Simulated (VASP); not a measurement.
# TePtSe in VASP: a series of runs, part 2 of 2

VASP 6.6.1. Earlier steps stand in the parts before.

## 3. Single point, r2SCAN

Contents of POSCAR:

```
TePtSe
1.0
    3.8852814697      0.0000000000      0.0000000000
   -1.9426407348      3.3647524536      0.0000000000
    0.0000000000      0.0000000000     30.7783045984
Pt Se Te
1 1 1
Direct
    0.3333333333      0.6666666667      0.2911108070
    0.6666666667      0.3333333333      0.3384627802
    0.6666666667      0.3333333333      0.2476677149
```

Contents of INCAR.step1:

```
SYSTEM = TePtSe
  ALGO = Normal
  DIPOL = 0.5 0.5 0.292
  EDIFF = 1E-4
  ENCUT = 520
  GGA = PE
  IDIPOL = 3
  ISMEAR = -1
  LASPH = .TRUE.
  LCHARG = .FALSE.
  LDIPOL = .TRUE.
  LREAL = .FALSE.
  LWAVE = .TRUE.
  NBANDS = 18
  NELM = 80
  PREC = Accurate
  SIGMA = 0.02
```

Contents of INCAR.step2:

```
SYSTEM = TePtSe
  ALGO = Normal
  DIPOL = 0.5 0.5 0.292
  EDIFF = 1E-6
  ENCUT = 520
  IDIPOL = 3
  ISIF = 2
  ISMEAR = -1
  ISTART = 1
  LASPH = .TRUE.
  LCHARG = .FALSE.
  LDIPOL = .TRUE.
  LMIXTAU = .TRUE.
  LREAL = .FALSE.
  LWAVE = .FALSE.
  METAGGA = R2SCAN
  NBANDS = 18
  NELM = 80
  PREC = Accurate
  SIGMA = 0.02
```

Contents of KPOINTS:

```
k-points
0
G
  12 12 1
  0 0 0
```

Potentials or basis: VASP PAW PBE potentials, release 64 (Pt, Se, Te).

Run with:

```console
cat potpaw_PBE.64/Pt/POTCAR potpaw_PBE.64/Se/POTCAR potpaw_PBE.64/Te/POTCAR > POTCAR
cp INCAR.step1 INCAR
mpirun -np 1 vasp_std > vasp.out
cp INCAR.step2 INCAR
mpirun -np 1 vasp_std > vasp.out
```

OUTCAR:

```text
SYSTEM = TePtSe
   EDIFF = 1E-6
   ENCUT = 520
   ISIF = 2
   ISMEAR = -1
   ISTART = 1
   LASPH = .TRUE.
   LREAL = .FALSE.
   METAGGA = R2SCAN
   NELM = 80
   PREC = Accurate

 ion  position               nearest neighbor table
   1  0.333  0.667  0.291-   3 2.61   3 2.61   3 2.61   2 2.68   2 2.68   2 2.68
   2  0.667  0.333  0.338-   1 2.68   1 2.68   1 2.68   3 2.79
   3  0.667  0.333  0.248-   1 2.61   1 2.61   1 2.61   2 2.79

  LATTYP: Found a hexagonal cell.
 ALAT       =     3.8852814697
 C/A-ratio  =     7.9217695908

  Lattice vectors:

 A1 = (   3.8852814697,   0.0000000000,   0.0000000000)
 A2 = (  -1.9426407348,   3.3647524536,   0.0000000000)
 A3 = (   0.0000000000,   0.0000000000,  30.7783045984)

Analysis of symmetry for initial positions (statically):
=====================================================================
 Subroutine PRICEL returns:
 Original cell was already a primitive cell.

 Routine SETGRP: Setting up the symmetry group for a
 hexagonal supercell.

 Subroutine GETGRP returns: Found  6 space group operations
 (whereof  6 operations were pure point group operations)
 out of a pool of 24 trial point group operations.

The static configuration has the point symmetry C_3v.

Analysis of symmetry for dynamics (positions and initial velocities):
=====================================================================
 Subroutine PRICEL returns:
 Original cell was already a primitive cell.

 Routine SETGRP: Setting up the symmetry group for a
 hexagonal supercell.

 Subroutine GETGRP returns: Found  6 space group operations
 (whereof  6 operations were pure point group operations)
 out of a pool of 24 trial point group operations.

The dynamic configuration has the point symmetry C_3v.

 Subroutine INISYM returns: Found  6 space group operations
 (whereof  6 operations are pure point group operations),
 and found     1 'primitive' translations
[... 113 lines left out ...]
  Fermi-wavevector in a.u.,A,eV,Ry     =   0.621359  1.174197  5.253025  0.386086
  Thomas-Fermi vector in A             =   1.680835
   LORBIT       =      0    0 simple, 1 ext, 2 COOP (PROOUT), +10 PAW based schemes
   METAGGA = R2SCAN    functional components
   LHFCALC =     F    Hartree Fock is set to
   AEXX    =    0.0000 exact exchange contribution
   IVDW    =     0    specifies the selected vdW correction
   LEPSILON=     F    determine dielectric tensor
   LRPA    =     F    only Hartree local field effects (RPA)
 non-spin polarized calculation
  energy-cutoff  :      520.00
  volume of cell :      402.37
 maximum number of plane-waves:     10877
 NGX is ok and might be reduce to    30
   NGX = 15   NGY = 15   NGZ =115

 number of electron      21.9999998 magnetization

 dipolmoment           0.000000      0.000000      0.084078 electrons x Angstroem

 Free energy of the ion-electron system (eV)
  ---------------------------------------------------
  ext. energy  EPLUGINS =         0.00000000
  ---------------------------------------------------
  free energy    TOTEN  =       -91.21103325 eV

  energy without entropy =      -91.20911678  energy(sigma->0) =      -91.21007502

 E-fermi :  -2.0843     XC(G=0):  -2.2490

 val. band max:       -2.1457445102   @ k =   0.0833  -0.0000   0.0000
 cond. band min:      -2.0832714640   @ k =   0.0000   0.0000   0.0000
 fundamental gap:      0.0624730462
 Fermi energy:        -2.0842612767

 k-point     1 :       0.0000    0.0000    0.0000
  band No.  band energies     occupation
      1     -17.4681      2.00000
      2     -15.0227      2.00000
      3      -8.6755      2.00000
      4      -7.7150      2.00000
      5      -7.7150      2.00000
      6      -6.7017      2.00000
[... 376 lines left out ...]
      5      -7.3671      2.00000
      6      -6.9884      2.00000
[... 10 lines left out ...]
     17       5.4880      0.00000
     18       5.5146      0.00000

------------------------ aborting loop because EDIFF is reached ----------------------------------------

 vacuum level on the upper side and lower side of the slab       (xc-potential included)         0.580        -0.563

  FORCE on cell =-STRESS in cart. coord.  units (eV):
  Direction    XX          YY          ZZ          XY          YZ          ZX
  --------------------------------------------------------------------------------------
  -------------------------------------------------------------------------------------
  Total       -0.0281717     -0.0281717      0.0096242     -0.0000000      0.0000000     -0.0000000
  in kB       -0.1121769     -0.1121769      0.0383225     -0.0000000      0.0000000     -0.0000000
  external PRESSURE =      -0.0620105 kB  Pullay stress =       0.0000000 kB

 VOLUME and BASIS-vectors are now :
 -----------------------------------------------------------------------------
  energy-cutoff  :      520.00
  volume of cell :      402.37
      direct lattice vectors                 reciprocal lattice vectors
     3.885281470  0.000000000  0.000000000     0.257381610  0.148599342  0.000000000
    -1.942640735  3.364752454  0.000000000     0.000000000  0.297198684  0.000000000
     0.000000000  0.000000000 30.778304598     0.000000000  0.000000000  0.032490419

 POSITION                                       TOTAL-FORCE (eV/Angst)
 -----------------------------------------------------------------------------------
     -0.00000      2.24317      8.95990        -0.000000      0.000000     -0.002006
      1.94264      1.12158     10.41731         0.000000     -0.000000      0.009288
      1.94264      1.12158      7.62279        -0.000000     -0.000000     -0.007281
 -----------------------------------------------------------------------------------
    total drift:                                0.000000      0.000000      0.000038

  FREE ENERGIE OF THE ION-ELECTRON SYSTEM (eV)
  ---------------------------------------------------
  free  energy   TOTEN  =       -91.2110332544 eV

  energy  without entropy=      -91.2091167766  energy(sigma->0) =      -91.21007502

 vacuum level on the upper side and lower side of the slab         2.548         1.385
```

It took 9.6 min on 1 thread of Intel Xeon 6975P-C (Granite Rapids), shared host; peak memory 0.66 GiB.

Results:

- Free energy: -91.2110 eV
- Largest force: 0.009 eV/Å
- Band gap on the k mesh: 0.04 eV (least direct gap 0.44 eV)

Forces on the atoms (eV/Å):
```
Pt   0.000  0.000 -0.002
Se   0.000  0.000  0.009
Te   0.000  0.000 -0.007
```

Levels at points of the mesh, in eV from the valence-band top:
```csv
k point,band 9,band 10,band 11,band 12,band 13,band 14
"(0.00, 0.00, 0.00)",-1.00,0.00,0.00,0.99,0.99,2.19
"(0.50, 0.00, 0.00)",-2.86,-2.56,-2.14,1.19,1.21,2.72
```

Caveat: the smearing spreads over this small gap; the PAW data sets were made with another functional, which shifts forces and pressure a little; spin-orbit coupling is left out, which moves the levels of the heavy elements.
